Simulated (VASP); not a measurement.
# Ta (P6_3/mmc) in VASP: single point with LDA

Aim: the single point of Ta with LDA.

Everything below comes from runs of VASP 6.6.1. Logs are shortened: lines on timing, memory, paths and dates and some standing lists are left out, and cuts for length are marked.

### 1 The cell of the first run

Symmetry: P6_3/mmc, No. 194, hexagonal system. Conventional cell: a = 2.900 Å, b = 2.900 Å, c = 5.166 Å, α = 90.00°, β = 90.00°, γ = 120.00°. Within 3.8 Å of Ta (site symmetry -6m2) lie 12 Ta at 2.90 to 3.08 Å.

This isn't the form of Ta at room conditions, which is bcc.

### 2 Single point, LDA

Contents of INCAR:

```
PREC = Accurate
ENCUT = 500
EDIFF = 1E-6
ISMEAR = 1
SIGMA = 0.05
LREAL = False
LASPH = True
NELM = 120
ALGO = Normal
ISIF = 2
LWAVE = False
LCHARG = False
NBANDS = 18
GGA_COMPAT = False
```

Contents of KPOINTS:

```
regular mesh
0
Gamma
  11 11 6
```

Contents of POSCAR:

```
Ta
1.0
    2.9003720700      0.0000000000      0.0000000000
   -1.4501860400      2.5117959000      0.0000000000
    0.0000000000      0.0000000000      5.1662740000
Ta
2
Direct
    0.6666666700      0.3333333300      0.7500000000
    0.3333333300      0.6666666700      0.2500000000
```

Potentials or basis: VASP PAW LDA potentials, release 64 (Ta_pv).

Run with:

```console
> cat potpaw_LDA.64/Ta_pv/POTCAR > POTCAR
> mpirun -np 1 vasp_std > vasp.out
```

OUTCAR:

```text
PREC = Accurate
   ENCUT = 500
   EDIFF = 1E-6
   ISMEAR = 1
   LREAL = False
   LASPH = True
   NELM = 120
   ISIF = 2

 ion  position               nearest neighbor table
   1  0.667  0.333  0.750-   2 3.08   2 3.08   2 3.08   2 3.08   2 3.08   2 3.08
   2  0.333  0.667  0.250-   1 3.08   1 3.08   1 3.08   1 3.08   1 3.08   1 3.08

  LATTYP: Found a hexagonal cell.
 ALAT       =     2.9003720700
 C/A-ratio  =     1.7812452593

  Lattice vectors:

 A1 = (   2.9003720700,   0.0000000000,   0.0000000000)
 A2 = (  -1.4501860400,   2.5117959000,   0.0000000000)
 A3 = (   0.0000000000,   0.0000000000,   5.1662740000)

Analysis of symmetry for initial positions (statically):
=====================================================================
 Subroutine PRICEL returns:
 Original cell was already a primitive cell.

 Routine SETGRP: Setting up the symmetry group for a
 hexagonal supercell.

 Subroutine GETGRP returns: Found 24 space group operations
 (whereof 12 operations were pure point group operations)
 out of a pool of 24 trial point group operations.

The static configuration has the point symmetry D_3d.
 The point group associated with its full space group is D_6h.

Analysis of symmetry for dynamics (positions and initial velocities):
=====================================================================
 Subroutine PRICEL returns:
 Original cell was already a primitive cell.

 Routine SETGRP: Setting up the symmetry group for a
 hexagonal supercell.

 Subroutine GETGRP returns: Found 24 space group operations
 (whereof 12 operations were pure point group operations)
 out of a pool of 24 trial point group operations.

The dynamic configuration has the point symmetry D_3d.
 The point group associated with its full space group is D_6h.

 Subroutine INISYM returns: Found 24 space group operations
 (whereof 12 operations are pure point group operations),
 and found     1 'primitive' translations

----------------------------------------------------------------------------------------

                                     Primitive cell

  volume of cell :      37.6370

  direct lattice vectors                    reciprocal lattice vectors
     2.900372070  0.000000000  0.000000000     0.344783351  0.199060760  0.000000000
    -1.450186040  2.511795900  0.000000000     0.000000000  0.398121519  0.000000000
     0.000000000  0.000000000  5.166274000     0.000000000  0.000000000  0.193563098

  length of vectors
     2.900372070  2.900372079  5.166274000     0.398121521  0.398121519  0.193563098

  position of ions in fractional coordinates (direct lattice)
     0.666666670  0.333333330  0.750000000
     0.333333330  0.666666670  0.250000000

  ion indices of the primitive-cell ions
   primitive index   ion index
                 1           1
                 2           2

----------------------------------------------------------------------------------------

 KPOINTS: regular mesh

Automatic generation of k-mesh.
 Grid dimensions read from file:
 generate k-points for:   11   11    6

 Generating k-lattice:

  Cartesian coordinates                     Fractional coordinates (reciprocal lattice)
     0.031343941  0.018096433  0.000000000     0.090909091  0.000000000  0.000000000
     0.000000000  0.036192865  0.000000000     0.000000000  0.090909091  0.000000000
     0.000000000  0.000000000  0.032260516     0.000000000  0.000000000  0.166666667

  Length of vectors
     0.036192866  0.036192865  0.032260516

  Shift w.r.t. Gamma in fractional coordinates (k-lattice)
     0.000000000  0.000000000  0.000000000

 Subroutine IBZKPT returns following result:
 ===========================================

 Found     64 irreducible k-points:

 Following reciprocal coordinates:
            Coordinates               Weight
  0.000000  0.000000  0.000000      1.000000
  0.090909 -0.000000  0.000000      6.000000
  0.181818 -0.000000  0.000000      6.000000
  0.272727 -0.000000  0.000000      6.000000
  0.363636  0.000000  0.000000      6.000000
  0.454545 -0.000000  0.000000      6.000000
[... 16 lines left out ...]
  0.090909  0.090909  0.166667     12.000000
  0.181818  0.090909  0.166667     24.000000
 [... further k-points ...]
   k-points           NKPTS =     64   k-points in BZ     NKDIM =     64   number of bands    NBANDS=     18
   number of dos      NEDOS =    301   number of ions     NIONS =      2
   total plane-waves  NPLWV =  23040
   dimension x,y,z NGX =    24 NGY =   24 NGZ =   40
   dimension x,y,z NGXF=    48 NGYF=   48 NGZF=   80
   ions per type =               2
   NGX,Y,Z   is equivalent  to a cutoff of  13.76, 13.76, 12.87 a.u.
   NGXF,Y,Z  is equivalent  to a cutoff of  27.51, 27.51, 25.74 a.u.
 SYSTEM =  unknown system
   PREC   = accura    normal or accurate (medium, high low for compatibility)
   ISTART =      0    job   : 0-new  1-cont  2-samecut
   ICHARG =      2    charge: 1-file 2-atom 10-const
   ISPIN  =      1    spin polarized calculation?
   LNONCOLLINEAR =      F non collinear calculations
   LSORBIT =      F    spin-orbit coupling
   LASPH  =      T    aspherical Exc in radial PAW
   ENCUT  =  500.0 eV  36.75 Ry    6.06 a.u.   5.29  5.29  9.42*2*pi/ulx,y,z
   NELM   =    120;   NELMIN=  2; NELMDL= -5     # of ELM steps
   EDIFF  = 0.1E-05   stopping-criterion for ELM
   LREAL  =      F    real-space projection
   EDIFFG = 0.1E-04   stopping-criterion for IOM
   NSW    =      0    number of steps for IOM
   IBRION =     -1    ionic relax: 0-MD 1-quasi-New 2-CG
   NFREE  =      0    steps in history (QN), initial steepest desc. (CG)
   ISIF   =      2    stress and relaxation
   ISYM   =      2    0-nonsym 1-usesym 2-fastsym
   POTIM  = 0.5000    time-step for ionic-motion
   TEBEG  =    0.0;   TEEND  =   0.0 temperature during run
   PSTRESS=    0.0 pullay stress
   NELECT =      22.0000    total number of electrons
   NUPDOWN=      -1.0000    fix difference up-down
   EMIN   =  10.00;   EMAX   =-10.00  energy-range for DOS
   EFERMI =   0.00;   METHOD = LEGACY
   ISMEAR =     1;   SIGMA  =   0.05  broadening in eV -4-tet -1-fermi 0-gaus
   EFERMI_NEDOS =   21; number of points for ismear=-14 and -15
   IALGO  =     38    algorithm
   IMIX   =      4    mixing-type and parameters
     AMIX     =   0.40;   BMIX     =  1.00
     AMIX_MAG =   1.60;   BMIX_MAG =  1.00
  volume/ion in A,a.u.               =      18.82       126.99
  Fermi-wavevector in a.u.,A,eV,Ry     =   1.368812  2.586680 25.492516  1.873647
  Thomas-Fermi vector in A             =   2.494743
   LORBIT       =      0    0 simple, 1 ext, 2 COOP (PROOUT), +10 PAW based schemes
   GGA     = CA    functional components
   LHFCALC =     F    Hartree Fock is set to
   AEXX    =    0.0000 exact exchange contribution
   IVDW    =     0    specifies the selected vdW correction
   LEPSILON=     F    determine dielectric tensor
   LRPA    =     F    only Hartree local field effects (RPA)
 non-spin polarized calculation
 Methfessel and Paxton  Order N= 1 SIGMA  =   0.05
  energy-cutoff  :      500.00
  volume of cell :       37.64
 maximum number of plane-waves:       968
 NGX is ok and might be reduce to    24

 number of electron      22.0000003 magnetization

 Free energy of the ion-electron system (eV)
  ---------------------------------------------------
  ext. energy  EPLUGINS =         0.00000000
  ---------------------------------------------------
  free energy    TOTEN  =       -24.97977234 eV

  energy without entropy =      -24.97966135  energy(sigma->0) =      -24.97973534

 E-fermi :   5.4423     XC(G=0): -12.5625

 val. band max:        5.4251080461   @ k =   0.1818  -0.0000   0.0000
 cond. band min:       5.4549471801   @ k =   0.0909   0.0909   0.1667
 fundamental gap:      0.0298391340
 Fermi energy:         5.4423320796

 k-point     1 :       0.0000    0.0000    0.0000
  band No.  band energies     occupation
      1     -28.9520      2.00000
      2     -28.1264      2.00000
      3     -27.9951      2.00000
      4     -27.9951      2.00000
      5     -27.9116      2.00000
      6     -27.9116      2.00000
[... 10 lines left out ...]
     17      10.4919      0.00000
     18      10.4919      0.00000

 k-point     2 :       0.0909   -0.0000    0.0000
  band No.  band energies     occupation
      1     -28.9255      2.00000
      2     -28.1295      2.00000
      3     -28.0810      2.00000
      4     -28.0184      2.00000
      5     -27.9994      2.00000
      6     -27.9275      2.00000
[... 10 lines left out ...]
     17      10.6128      0.00000
     18      11.1543      0.00000

 k-point     3 :       0.1818   -0.0000    0.0000
  band No.  band energies     occupation
      1     -28.8510      2.00000
      2     -28.3087      2.00000
      3     -28.2270      2.00000
      4     -28.1408      2.00000
      5     -28.0792      2.00000
      6     -27.9710      2.00000
[... 10 lines left out ...]
     17      10.8000      0.00000
     18      12.4886      0.00000

 k-point     4 :       0.2727   -0.0000    0.0000
  band No.  band energies     occupation
      1     -28.7431      2.00000
      2     -28.6006      2.00000
      3     -28.5102      2.00000
      4     -28.1652      2.00000
      5     -28.1559      2.00000
      6     -28.0292      2.00000
[... 10 lines left out ...]
     17      10.8943      0.00000
     18      13.3608      0.00000

 k-point     5 :       0.3636    0.0000    0.0000
  band No.  band energies     occupation
      1     -28.8615      2.00000
      2     -28.7582      2.00000
      3     -28.6254      2.00000
      4     -28.2244      2.00000
      5     -28.2057      2.00000
      6     -28.0831      2.00000
[... 10 lines left out ...]
     17      10.9037      0.00000
     18      13.1482      0.00000

 k-point     6 :       0.4545   -0.0000    0.0000
  band No.  band energies     occupation
      1     -29.0132      2.00000
      2     -28.9009      2.00000
      3     -28.5354      2.00000
      4     -28.2644      2.00000
      5     -28.2494      2.00000
      6     -28.1152      2.00000
[... 10 lines left out ...]
     17      11.8703      0.00000
     18      13.2500      0.00000

 k-point     7 :       0.0909    0.0909    0.0000
  band No.  band energies     occupation
      1     -28.8749      2.00000
      2     -28.2233      2.00000
      3     -28.1716      2.00000
      4     -28.1367      2.00000
      5     -28.0491      2.00000
      6     -27.9684      2.00000
[... 10 lines left out ...]
     17      10.6376      0.00000
     18      12.1889      0.00000

 k-point     8 :       0.1818    0.0909    0.0000
  band No.  band energies     occupation
      1     -28.7835      2.00000
      2     -28.4665      2.00000
      3     -28.4124      2.00000
      4     -28.1547      2.00000
      5     -28.1332      2.00000
      6     -28.0348      2.00000
[... 10 lines left out ...]
     17      10.6381      0.00000
     18      13.5648      0.00000
[... 229 lines left out ...]
     17      10.6532      0.00000
     18      11.7101      0.00000

 k-point    20 :       0.2727   -0.0000    0.1667
  band No.  band energies     occupation
      1     -28.7441      2.00000
      2     -28.5704      2.00000
      3     -28.5204      2.00000
      4     -28.1854      2.00000
      5     -28.1475      2.00000
      6     -28.0377      2.00000
[... 10 lines left out ...]
     17      10.7083      0.00000
     18      12.3119      0.00000

 k-point    21 :       0.3636    0.0000    0.1667
  band No.  band energies     occupation
      1     -28.8816      2.00000
      2     -28.7843      2.00000
      3     -28.5661      2.00000
      4     -28.2177      2.00000
      5     -28.2151      2.00000
      6     -28.0927      2.00000
[... 10 lines left out ...]
     17      10.9731      0.00000
     18      12.5321      0.00000

 k-point    22 :       0.4545   -0.0000    0.1667
  band No.  band energies     occupation
      1     -29.0239      2.00000
      2     -28.9237      2.00000
      3     -28.4965      2.00000
      4     -28.2545      2.00000
      5     -28.2525      2.00000
      6     -28.1254      2.00000
[... 10 lines left out ...]
     17      11.9029      0.00000
     18      12.5461      0.00000

 k-point    23 :       0.0909    0.0909    0.1667
  band No.  band energies     occupation
      1     -28.8320      2.00000
      2     -28.2330      2.00000
      3     -28.2144      2.00000
      4     -28.1312      2.00000
      5     -28.0429      2.00000
      6     -27.9749      2.00000
[... 10 lines left out ...]
     17      10.5210      0.00000
     18      11.5755      0.00000

 k-point    24 :       0.1818    0.0909    0.1667
  band No.  band energies     occupation
      1     -28.7596      2.00000
      2     -28.4567      2.00000
      3     -28.4245      2.00000
      4     -28.1841      2.00000
      5     -28.1207      2.00000
      6     -28.0418      2.00000
[... 10 lines left out ...]
     17      10.4750      0.00000
     18      12.3254      0.00000

 [... further k-points ...]

------------------------ aborting loop because EDIFF is reached ----------------------------------------

  FORCE on cell =-STRESS in cart. coord.  units (eV):
  Direction    XX          YY          ZZ          XY          YZ          ZX
  --------------------------------------------------------------------------------------
  -------------------------------------------------------------------------------------
  Total       -2.7811061     -2.7811061     -2.3299969      0.0000000      0.0000000     -0.0000000
  in kB     -118.3893511   -118.3893517    -99.1860133      0.0000002      0.0000000     -0.0000000
  external PRESSURE =    -111.9882387 kB  Pullay stress =       0.0000000 kB

 VOLUME and BASIS-vectors are now :
 -----------------------------------------------------------------------------
  energy-cutoff  :      500.00
  volume of cell :       37.64
      direct lattice vectors                 reciprocal lattice vectors
     2.900372070  0.000000000  0.000000000     0.344783351  0.199060760  0.000000000
    -1.450186040  2.511795900  0.000000000     0.000000000  0.398121519  0.000000000
     0.000000000  0.000000000  5.166274000     0.000000000  0.000000000  0.193563098

 POSITION                                       TOTAL-FORCE (eV/Angst)
 -----------------------------------------------------------------------------------
      1.45019      0.83727      3.87471         0.000000     -0.000000      0.000000
     -0.00000      1.67453      1.29157        -0.000000      0.000000      0.000000
 -----------------------------------------------------------------------------------
    total drift:                               -0.000001      0.000001     -0.000000

  FREE ENERGIE OF THE ION-ELECTRON SYSTEM (eV)
  ---------------------------------------------------
  free  energy   TOTEN  =       -24.9797723369 eV

  energy  without entropy=      -24.9796613457  energy(sigma->0) =      -24.97973534
```

It used 34 s of CPU time on 1 thread of Intel Xeon 8481C, with other jobs on the host.

Results:

```yaml
Free_energy: -24.9798 eV
Pressure: -11.2 GPa
Band_gap_on_the_k_mesh: zero (bands 11 and 12 overlap by 2.23 eV)
```

Levels at points of the mesh, in eV from the Fermi level:
| k point | band 9 | band 10 | band 11 | band 12 | band 13 | band 14 |
| --- | --- | --- | --- | --- | --- | --- |
| (0.00, 0.00, 0.00) | -0.58 | 0.04 | 0.58 | 0.58 | 1.13 | 1.13 |
| (0.00, 0.00, 0.50) | -1.15 | -1.15 | 0.62 | 0.62 | 0.62 | 0.62 |

Caveat: the cell stands under tension; spin-orbit coupling is left out, which moves the levels of the heavy elements.

The gap in the log of VASP goes by the Fermi energy; the results here count the filled bands.